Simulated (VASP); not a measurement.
# Cd in VASP: notebook

Cd is run at these levels: r2SCAN+D3(BJ); tasks: single point.

Everything below comes from runs of VASP 6.6.1. Logs are shortened: lines on timing, memory, paths and dates and some standing lists are left out, and cuts for length are marked.

## 1. The cell of the first run

The cell holds a slab with vacuum, 2 atoms: a = 3.216 Å, b = 3.216 Å, c = 16.449 Å, α = 90.00°, β = 90.00°, γ = 120.00°.

## 2. Single point, r2SCAN+D3(BJ)

POSCAR reads:

```
Cd
1.0
    3.2160580000      0.0000000000      0.0000000000
   -1.6080290000      2.7851880000      0.0000000000
    0.0000000000      0.0000000000     16.4492870000
Cd
2
Direct
    0.0000000000      0.0000000000      0.4255503597
    0.6666666667      0.3333333333      0.5744496403
```

INCAR.step1 reads:

```
SYSTEM = Cd
  ALGO = Normal
  DIPOL = 0.5 0.5 0.500
  EDIFF = 1E-5
  ENCUT = 440
  GGA = PE
  GGA_COMPAT = .FALSE.
  IDIPOL = 3
  ISMEAR = 1
  LASPH = .TRUE.
  LCHARG = .FALSE.
  LDIPOL = .TRUE.
  LREAL = .FALSE.
  LWAVE = .TRUE.
  NBANDS = 19
  NELM = 120
  NELMDL = -8
  PREC = Accurate
  SIGMA = 0.02
```

INCAR.step2 reads:

```
SYSTEM = Cd
  ALGO = Normal
  DIPOL = 0.5 0.5 0.500
  EDIFF = 1E-6
  ENCUT = 440
  GGA_COMPAT = .FALSE.
  IDIPOL = 3
  ISIF = 2
  ISMEAR = 1
  ISTART = 1
  IVDW = 12
  LASPH = .TRUE.
  LCHARG = .FALSE.
  LDIPOL = .TRUE.
  LMIXTAU = .TRUE.
  LREAL = .FALSE.
  LWAVE = .FALSE.
  METAGGA = R2SCAN
  NBANDS = 19
  NELM = 120
  PREC = Accurate
  SIGMA = 0.02
  VDW_A1 = 0.49484001
  VDW_A2 = 5.73083694
  VDW_S6 = 1.0
  VDW_S8 = 0.78981345
```

KPOINTS reads:

```
k-points
0
G
  6 6 1
  0 0 0
```

Potentials or basis: VASP PAW PBE potentials, release 64 (Cd).

Started as:

```console
$ cat potpaw_PBE.64/Cd/POTCAR > POTCAR
$ cp INCAR.step1 INCAR
$ mpirun -np 1 vasp_std > vasp.out
$ cp INCAR.step2 INCAR
$ mpirun -np 1 vasp_std > vasp.out
```

OUTCAR:

```text
SYSTEM = Cd
   EDIFF = 1E-6
   ENCUT = 440
   ISIF = 2
   ISMEAR = 1
   ISTART = 1
   IVDW = 12
   LASPH = .TRUE.
   LREAL = .FALSE.
   METAGGA = R2SCAN
   NELM = 120
   PREC = Accurate
 IVDW          = 12

 ion  position               nearest neighbor table
   1  0.000  0.000  0.426-   2 3.07   2 3.07   2 3.07
   2  0.667  0.333  0.574-   1 3.07   1 3.07   1 3.07

  LATTYP: Found a hexagonal cell.
 ALAT       =     3.2160580000
 C/A-ratio  =     5.1147358039

  Lattice vectors:

 A1 = (   3.2160580000,   0.0000000000,   0.0000000000)
 A2 = (  -1.6080290000,   2.7851880000,   0.0000000000)
 A3 = (   0.0000000000,   0.0000000000,  16.4492870000)

Analysis of symmetry for initial positions (statically):
=====================================================================
 Subroutine PRICEL returns:
 Original cell was already a primitive cell.

 Routine SETGRP: Setting up the symmetry group for a
 hexagonal supercell.

 Subroutine GETGRP returns: Found 12 space group operations
 (whereof  6 operations were pure point group operations)
 out of a pool of 24 trial point group operations.

The static configuration has the point symmetry C_3v.
 The point group associated with its full space group is D_3d.

Analysis of symmetry for dynamics (positions and initial velocities):
=====================================================================
 Subroutine PRICEL returns:
 Original cell was already a primitive cell.

 Routine SETGRP: Setting up the symmetry group for a
 hexagonal supercell.

 Subroutine GETGRP returns: Found 12 space group operations
 (whereof  6 operations were pure point group operations)
 out of a pool of 24 trial point group operations.

The dynamic configuration has the point symmetry C_3v.
 The point group associated with its full space group is D_3d.

 Subroutine INISYM returns: Found 12 space group operations
 (whereof  6 operations are pure point group operations),
 and found     1 'primitive' translations

----------------------------------------------------------------------------------------

                                     Primitive cell

  volume of cell :     147.3416

  direct lattice vectors                    reciprocal lattice vectors
     3.216058000  0.000000000  0.000000000     0.310939666  0.179521095  0.000000000
    -1.608029000  2.785188000  0.000000000     0.000000000  0.359042190  0.000000000
     0.000000000  0.000000000 16.449287000     0.000000000  0.000000000  0.060792909

  length of vectors
     3.216058000  3.216058062 16.449287000     0.359042197  0.359042190  0.060792909

  position of ions in fractional coordinates (direct lattice)
     0.000000000  0.000000000  0.425550360
     0.666666667  0.333333333  0.574449640

  ion indices of the primitive-cell ions
   primitive index   ion index
                 1           1
                 2           2

----------------------------------------------------------------------------------------

 KPOINTS: k-points

Automatic generation of k-mesh.
 Grid dimensions read from file:
 generate k-points for:    6    6    1

 Generating k-lattice:

  Cartesian coordinates                     Fractional coordinates (reciprocal lattice)
     0.051823278  0.029920183  0.000000000     0.166666667 -0.000000000  0.000000000
     0.000000000  0.059840365  0.000000000     0.000000000  0.166666667  0.000000000
     0.000000000  0.000000000  0.060792909     0.000000000  0.000000000  1.000000000

  Length of vectors
     0.059840366  0.059840365  0.060792909

  Shift w.r.t. Gamma in fractional coordinates (k-lattice)
     0.000000000  0.000000000  0.000000000

 Subroutine IBZKPT returns following result:
 ===========================================

 Found      7 irreducible k-points:

 Following reciprocal coordinates:
            Coordinates               Weight
  0.000000  0.000000  0.000000      1.000000
  0.166667  0.000000  0.000000      6.000000
  0.333333  0.000000  0.000000      6.000000
  0.500000 -0.000000  0.000000      3.000000
  0.166667  0.166667  0.000000      6.000000
  0.333333  0.166667  0.000000     12.000000
  0.333333  0.333333  0.000000      2.000000
   k-points           NKPTS =      7   k-points in BZ     NKDIM =      7   number of bands    NBANDS=     19
   number of dos      NEDOS =    301   number of ions     NIONS =      2
   total plane-waves  NPLWV =  69120
   dimension x,y,z NGX =    24 NGY =   24 NGZ =  120
   dimension x,y,z NGXF=    48 NGYF=   48 NGZF=  240
   ions per type =               2
   NGX,Y,Z   is equivalent  to a cutoff of  12.41, 12.41, 12.13 a.u.
   NGXF,Y,Z  is equivalent  to a cutoff of  24.81, 24.81, 24.26 a.u.
 SYSTEM =  Cd
   PREC   = accura    normal or accurate (medium, high low for compatibility)
   ISTART =      1    job   : 0-new  1-cont  2-samecut
   ICHARG =      0    charge: 1-file 2-atom 10-const
   ISPIN  =      1    spin polarized calculation?
   LNONCOLLINEAR =      F non collinear calculations
   LSORBIT =      F    spin-orbit coupling
   LASPH  =      T    aspherical Exc in radial PAW
   ENCUT  =  440.0 eV  32.34 Ry    5.69 a.u.   5.50  5.50 28.13*2*pi/ulx,y,z
   NELM   =    120;   NELMIN=  2; NELMDL=  0     # of ELM steps
   EDIFF  = 0.1E-05   stopping-criterion for ELM
   LREAL  =      F    real-space projection
   EDIFFG = 0.1E-04   stopping-criterion for IOM
   NSW    =      0    number of steps for IOM
   IBRION =     -1    ionic relax: 0-MD 1-quasi-New 2-CG
   NFREE  =      0    steps in history (QN), initial steepest desc. (CG)
   ISIF   =      2    stress and relaxation
   ISYM   =      2    0-nonsym 1-usesym 2-fastsym
   POTIM  = 0.5000    time-step for ionic-motion
   TEBEG  =    0.0;   TEEND  =   0.0 temperature during run
   PSTRESS=    0.0 pullay stress
   NELECT =      24.0000    total number of electrons
   NUPDOWN=      -1.0000    fix difference up-down
   EMIN   =  10.00;   EMAX   =-10.00  energy-range for DOS
   EFERMI =   0.00;   METHOD = LEGACY
   ISMEAR =     1;   SIGMA  =   0.02  broadening in eV -4-tet -1-fermi 0-gaus
   EFERMI_NEDOS =   21; number of points for ismear=-14 and -15
   IALGO  =     38    algorithm
   IMIX   =      4    mixing-type and parameters
     AMIX     =   0.40;   BMIX     =  1.00
     AMIX_MAG =   1.60;   BMIX_MAG =  1.00
  volume/ion in A,a.u.               =      73.67       497.16
[... 28 lines left out ...]

  energy without entropy =      -39.40636609  energy(sigma->0) =      -39.40667041

 E-fermi :  -1.9900     XC(G=0):  -4.3553

 val. band max:       -1.9962564484   @ k =   0.3333   0.3333   0.0000
 cond. band min:      -1.6655594287   @ k =   0.1667   0.0000   0.0000
 fundamental gap:      0.3306970198
 Fermi energy:        -1.9900308098

 k-point     1 :       0.0000    0.0000    0.0000
  band No.  band energies     occupation
      1     -11.6663      2.00000
      2     -11.3148      2.00000
      3     -11.2060      2.00000
      4     -11.2060      2.00000
      5     -11.2055      2.00000
      6     -11.2055      2.00000
      7     -10.8815      2.00000
      8     -10.8815      2.00000
      9     -10.6313      2.00000
     10     -10.6313      2.00000
     11      -9.7340      2.00000
     12      -6.2093      2.00000
     13      -2.3974      2.00000
     14       1.4599      0.00000
     15       1.9821      0.00000
     16       3.7829      0.00000
     17       3.9808      0.00000
     18       7.3935      0.00000
     19       7.6997      0.00000

 k-point     2 :       0.1667    0.0000    0.0000
  band No.  band energies     occupation
      1     -11.5696      2.00000
      2     -11.3064      2.00000
      3     -11.2689      2.00000
      4     -11.1588      2.00000
      5     -11.1387      2.00000
      6     -11.0469      2.00000
      7     -11.0069      2.00000
      8     -10.8556      2.00000
      9     -10.7858      2.00000
     10     -10.6202      2.00000
     11      -9.0421      2.00000
     12      -5.6554      2.00000
     13      -1.6656     -0.00000
     14       1.9736      0.00000
     15       2.5302      0.00000
     16       4.3344      0.00000
     17       4.4998      0.00000
     18       6.3012      0.00000
     19       7.9175      0.00000

 k-point     3 :       0.3333    0.0000    0.0000
  band No.  band energies     occupation
      1     -11.6572      2.00000
      2     -11.5040      2.00000
      3     -11.3974      2.00000
      4     -11.2284      2.00000
      5     -11.1547      2.00000
      6     -10.8881      2.00000
      7     -10.7432      2.00000
      8     -10.7220      2.00000
      9     -10.6205      2.00000
     10     -10.5830      2.00000
     11      -7.0316      2.00000
     12      -3.9048      2.00000
     13       0.2266      0.00000
     14       0.9244      0.00000
     15       3.4111      0.00000
     16       3.8788      0.00000
     17       4.1790      0.00000
     18       5.9452      0.00000
     19       6.0674      0.00000

 k-point     4 :       0.5000   -0.0000    0.0000
  band No.  band energies     occupation
      1     -11.7390      2.00000
      2     -11.6093      2.00000
      3     -11.5407      2.00000
      4     -11.2704      2.00000
      5     -11.1886      2.00000
      6     -10.7509      2.00000
      7     -10.6643      2.00000
      8     -10.6351      2.00000
      9     -10.5007      2.00000
     10     -10.4487      2.00000
     11      -3.7783      2.00000
     12      -3.6578      2.00000
     13      -0.7882      0.00000
     14      -0.7369      0.00000
     15       2.7869      0.00000
     16       4.2892      0.00000
     17       5.8920      0.00000
     18       6.2179      0.00000
     19       6.3347      0.00000

 k-point     5 :       0.1667    0.1667    0.0000
  band No.  band energies     occupation
      1     -11.5211      2.00000
      2     -11.3868      2.00000
      3     -11.3241      2.00000
      4     -11.1670      2.00000
      5     -11.0989      2.00000
      6     -11.0980      2.00000
      7     -10.9623      2.00000
      8     -10.7598      2.00000
      9     -10.6662      2.00000
     10     -10.6192      2.00000
     11      -7.6831      2.00000
     12      -4.4894      2.00000
     13      -0.3183      0.00000
     14       3.0085      0.00000
     15       3.5601      0.00000
     16       3.6160      0.00000
     17       4.1935      0.00000
     18       5.4452      0.00000
     19       5.5108      0.00000

 k-point     6 :       0.3333    0.1667    0.0000
  band No.  band energies     occupation
      1     -11.5822      2.00000
      2     -11.5266      2.00000
      3     -11.4210      2.00000
      4     -11.2113      2.00000
      5     -11.1763      2.00000
      6     -10.9046      2.00000
      7     -10.7303      2.00000
      8     -10.6943      2.00000
      9     -10.6696      2.00000
     10     -10.5233      2.00000
     11      -4.9963      2.00000
     12      -2.0522      2.00010
     13      -1.0751      0.00000
     14       1.4551      0.00000
     15       2.2910      0.00000
     16       2.8396      0.00000
     17       5.0090      0.00000
     18       5.5435      0.00000
     19       5.7944      0.00000

 k-point     7 :       0.3333    0.3333    0.0000
  band No.  band energies     occupation
      1     -11.5227      2.00000
      2     -11.4241      2.00000
      3     -11.4241      2.00000
      4     -11.0514      2.00000
      5     -11.0227      2.00000
      6     -11.0227      2.00000
      7     -10.9124      2.00000
      8     -10.7593      2.00000
      9     -10.6568      2.00000
     10     -10.6568      2.00000
     11      -1.9963      1.49977
     12      -1.9963      1.49962
     13      -1.1515      0.00000
     14       0.9521      0.00000
     15       0.9521      0.00000
     16       1.4560      0.00000
     17       4.8453      0.00000
     18       4.8453      0.00000
     19       6.4241      0.00000

------------------------ aborting loop because EDIFF is reached ----------------------------------------

 vacuum level on the upper side and lower side of the slab       (xc-potential included)        -0.062        -0.062

 Edisp (eV)   -0.19834

 E8    (eV) :    -0.0741

  FORCE on cell =-STRESS in cart. coord.  units (eV):
  Direction    XX          YY          ZZ          XY          YZ          ZX
  --------------------------------------------------------------------------------------
  -------------------------------------------------------------------------------------
  Total      -2.25169    -2.25169     1.20288     0.00000    -0.00000     0.00000
  in kB     -24.48467   -24.48467    13.08001     0.00000    -0.00000     0.00000
  external pressure =      -11.96 kB  Pullay stress =        0.00 kB

 VOLUME and BASIS-vectors are now :
 -----------------------------------------------------------------------------
  energy-cutoff  :      440.00
  volume of cell :      147.34
      direct lattice vectors                 reciprocal lattice vectors
     3.216058000  0.000000000  0.000000000     0.310939666  0.179521095  0.000000000
    -1.608029000  2.785188000  0.000000000     0.000000000  0.359042190  0.000000000
     0.000000000  0.000000000 16.449287000     0.000000000  0.000000000  0.060792909

 POSITION                                       TOTAL-FORCE (eV/Angst)
 -----------------------------------------------------------------------------------
      0.00000      0.00000      7.00000        -0.000000      0.000000     -0.540130
      1.60803      0.92840      9.44929         0.000000      0.000000      0.540130
 -----------------------------------------------------------------------------------
    total drift:                               -0.000000      0.000000      0.000000

  FREE ENERGIE OF THE ION-ELECTRON SYSTEM (eV)
  ---------------------------------------------------
  free  energy   TOTEN  =       -39.6051636036 eV

  energy  without entropy=      -39.6047071328  energy(sigma->0) =      -39.60501145

 vacuum level on the upper side and lower side of the slab         1.892         1.892
```

Run time: 3.4 min. Hardware: 1 thread of Intel Xeon 8259CL, shared host; peak memory 0.23 GiB.

What came out:

* Free energy: -39.6052 eV
* Largest force: 0.540 eV/Å
* Band gap on the k mesh: zero (bands 12 and 13 overlap by 0.40 eV)
* Dispersion energy per atom: -0.099 eV

Forces in eV/Å, atoms in the order of the input:
```
Cd   0.000  0.000 -0.540
Cd   0.000  0.000  0.540
```

Caveat: the k points lie up to 0.38 Å⁻¹ apart; three body term missing; the PAW data sets were made with another functional, which shifts forces and pressure a little.

## 3. Single point, r2SCAN+D3(BJ)

POSCAR reads:

```
Cd
1.0
    3.2160580000      0.0000000000      0.0000000000
   -1.6080290000      2.7851880000      0.0000000000
    0.0000000000      0.0000000000     18.8985740000
Cd
3
Direct
    0.0000000000      0.0000000000      0.3703983168
    0.6666666667      0.3333333333      0.5000000000
    0.3333333333      0.6666666667      0.6296016832
```

INCAR.step1 reads:

```
  PREC = Accurate
  ENCUT = 440
  ISMEAR = 1
  SIGMA = 0.02
  LREAL = F
  LASPH = T
  NELM = 120
  LDIPOL = T
  IDIPOL = 3
  DIPOL = 0.5 0.5 0.500
  NBANDS = 25
  GGA = PE
  ALGO = Normal
  EDIFF = 1E-5
  LWAVE = T
  LCHARG = F
  GGA_COMPAT = F
  NELMDL = -8
```

INCAR.step2 reads:

```
  PREC = Accurate
  ENCUT = 440
  EDIFF = 1E-6
  ISMEAR = 1
  SIGMA = 0.02
  LREAL = F
  LASPH = T
  NELM = 120
  ALGO = Normal
  ISIF = 2
  LWAVE = F
  LCHARG = T
  LDIPOL = T
  IDIPOL = 3
  DIPOL = 0.5 0.5 0.500
  METAGGA = R2SCAN
  LMIXTAU = T
  IVDW = 12
  VDW_S6 = 1.0
  VDW_S8 = 0.78981345
  VDW_A1 = 0.49484001
  VDW_A2 = 5.73083694
  LELF = T
  LVHAR = T
  LVACPOTAV = T
  NBANDS = 25
  ISTART = 1
  GGA_COMPAT = F
```

KPOINTS reads:

```
Automatic mesh
0
Gamma
  6 6 1
```

Potentials or basis: VASP PAW PBE potentials, release 64 (Cd).

Started as:

```console
$ cat potpaw_PBE.64/Cd/POTCAR > POTCAR
$ cp INCAR.step1 INCAR
$ mpirun -np 1 vasp_std > vasp.out
$ cp INCAR.step2 INCAR
$ mpirun -np 1 vasp_std > vasp.out
```

Wall time 5.6 min (1 thread of Intel Xeon 8259CL, shared host); peak memory 0.25 GiB.

Results (log left out):

```yaml
Free_energy: -59.9010 eV
Largest_force: 0.227 eV/Å
Band_gap_on_the_k_mesh: zero (bands 18 and 19 overlap by 0.99 eV)
Dispersion_energy_per_atom: -0.129 eV
```

Forces on the atoms (eV/Å):
```
Cd   0.000  0.000 -0.227
Cd   0.000  0.000  0.000
Cd   0.000  0.000  0.227
```

Levels at points of the mesh, in eV from the Fermi level:
| k point | band 14 | band 15 | band 16 | band 17 | band 18 | band 19 | band 20 | band 21 | band 22 | band 23 |
| --- | --- | --- | --- | --- | --- | --- | --- | --- | --- | --- |
| (0.00, 0.00, 0.00) | -8.86 | -8.86 | -8.66 | -6.69 | -3.66 | -0.98 | 2.88 | 4.32 | 4.56 | 6.68 |
| (0.50, 0.00, 0.00) | -8.74 | -8.72 | -2.67 | -2.44 | -1.27 | -0.31 | 1.46 | 1.95 | 5.10 | 5.18 |

Caveat: the k points lie up to 0.38 Å⁻¹ apart, too coarse for converged energies and pressures of a metal; three body term missing; the PAW data sets were made with another functional, which shifts forces and pressure a little.

## 4. Single point, r2SCAN+D3(BJ)

POSCAR reads:

```
Cd
1.0
    3.2160580000      0.0000000000      0.0000000000
   -1.6080290000      2.7851880000      0.0000000000
    0.0000000000      0.0000000000     21.3478610000
Cd
4
Direct
    0.0000000000      0.0000000000      0.3279017041
    0.6666666667      0.3333333333      0.4426339014
    0.3333333333      0.6666666667      0.5573660986
    0.0000000000      0.0000000000      0.6720982959
```

INCAR.step1 reads:

```
  PREC = Accurate
  ENCUT = 440
  ISMEAR = 1
  SIGMA = 0.02
  LREAL = False
  LASPH = True
  NELM = 120
  LDIPOL = True
  IDIPOL = 3
  DIPOL = 0.5 0.5 0.500
  NBANDS = 32
  GGA = PE
  ALGO = Normal
  EDIFF = 1E-5
  LWAVE = True
  LCHARG = False
  GGA_COMPAT = False
  NELMDL = -8
```

INCAR.step2 reads:

```
  PREC = Accurate
  ENCUT = 440
  EDIFF = 1E-6
  ISMEAR = 1
  SIGMA = 0.02
  LREAL = False
  LASPH = True
  NELM = 120
  ALGO = Normal
  ISIF = 2
  LWAVE = False
  LCHARG = True
  LDIPOL = True
  IDIPOL = 3
  DIPOL = 0.5 0.5 0.500
  METAGGA = R2SCAN
  LMIXTAU = True
  IVDW = 12
  VDW_S6 = 1.0
  VDW_S8 = 0.78981345
  VDW_A1 = 0.49484001
  VDW_A2 = 5.73083694
  LELF = True
  LVHAR = True
  LVACPOTAV = True
  NBANDS = 32
  ISTART = 1
  GGA_COMPAT = False
```

KPOINTS reads:

```
regular mesh
0
Gamma
  6 6 1
```

Started as:

```console
$ cat potpaw_PBE.64/Cd/POTCAR > POTCAR
$ cp INCAR.step1 INCAR
$ mpirun -np 1 vasp_std > vasp.out
$ cp INCAR.step2 INCAR
$ mpirun -np 1 vasp_std > vasp.out
```

It took 7.4 min on 1 thread of Intel Xeon 8259CL, shared host; peak memory 0.27 GiB.

Results (log left out):

```
Free energy                : -80.1879 eV
Largest force              : 0.394 eV/Å
Band gap on the k mesh     : zero (bands 24 and 25 overlap by 1.20 eV)
Dispersion energy per atom : -0.147 eV
```

Forces in eV/Å, atoms in the order of the input:
```
Cd   0.000  0.000 -0.394
Cd   0.000  0.000  0.299
Cd   0.000  0.000 -0.299
Cd   0.000  0.000  0.394
```

Levels at points of the mesh, in eV from the Fermi level:
```
           k point  band 21  band 22  band 23  band 24  band 25  band 26  band 27  band 28
(0.00, 0.00, 0.00)    -8.67    -7.53    -5.60    -3.00    -0.97     2.53     4.04     5.11
(0.50, 0.00, 0.00)    -2.68    -2.49    -1.64    -1.54    -0.04     0.65     2.06     2.76
```

Caveat: the k points lie up to 0.38 Å⁻¹ apart, too coarse for converged energies and pressures of a metal; three body term missing; the PAW data sets were made with another functional, which shifts forces and pressure a little.

## 5. Summary

```tsv
cell	gap on the mesh (eV)	largest force (eV/Å)
a = 3.216, b = 3.216, c = 16.449 Å, angles 90.0, 90.0, 120.0°, 2 atoms, atomic positions A	none	0.54
a = 3.216, b = 3.216, c = 18.899 Å, angles 90.0, 90.0, 120.0°, 3 atoms, atomic positions B	none	0.23
a = 3.216, b = 3.216, c = 21.348 Å, angles 90.0, 90.0, 120.0°, 4 atoms, atomic positions C	none	0.39
```

Alike in all rows: task single point; level r2SCAN+D3(BJ); potentials or basis VASP PAW PBE potentials, release 64 (Cd); no spin polarisation; k mesh 6 × 6 × 1; cutoff (eV) 440; smearing methfessel-paxton 0.02 eV.

Caveats: all runs use coarse meshes; three body term missing; the PAW data sets were made with another functional, which shifts forces and pressure a little.

Total energies depend on the potentials used, so only differences within one code and one set of settings carry meaning.

The gap in the log of VASP goes by the Fermi energy; the results here count the filled bands.